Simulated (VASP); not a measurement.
Input of a VASP 6.6.1 run:

Contents of INCAR:

```
PREC = Accurate
ENCUT = 600
EDIFF = 1E-7
ISMEAR = 0
SIGMA = 0.1
LREAL = False
LASPH = True
NELM = 60
ALGO = Fast
ISIF = 3
LWAVE = False
LCHARG = False
GGA = PE
IBRION = 2
NSW = 100
EDIFFG = -0.01
```

The input KPOINTS:

```
regular mesh
0
Gamma
  8 8 4
```

File POSCAR:

```
In4SbAs3
1.0
    4.4795281080      0.0000000000      0.0000000000
    0.0000000000      4.4795281080      0.0000000000
    0.0000000000      0.0000000000     12.4658973716
In Sb As
4 1 3
Direct
    0.5000000000      0.0000000000      0.8617192146
    0.0000000000      0.5000000000      0.1382807854
    0.5000000000      0.0000000000      0.3795192355
    0.0000000000      0.5000000000      0.6204807645
    0.0000000000      0.0000000000      0.0000000000
    0.5000000000      0.5000000000      0.2588483129
    0.0000000000      0.0000000000      0.5000000000
    0.5000000000      0.5000000000      0.7411516871
```

Potentials or basis: VASP PAW PBE potentials, release 64 (In_d, Sb, As).

Run with:

```bash
$ cat potpaw_PBE.64/In_d/POTCAR potpaw_PBE.64/Sb/POTCAR potpaw_PBE.64/As/POTCAR > POTCAR
$ mpirun -np 1 vasp_std > vasp.out
```

(1) What does it give for the space group after relaxing (to 0.1 Å)?

(2) What does it give for the relaxed cell?

Answers

(1) P-4m2 (No. 115).

(2) a = 4.458 Å, b = 4.458 Å, c = 12.588 Å, α = 90.00°, β = 90.00°, γ = 90.00°.

The PBE cell relaxation behind this (8 atoms in its input) needed 41 min of wall time on one MPI rank of virtual AMD Turin. The host was shared with other jobs.
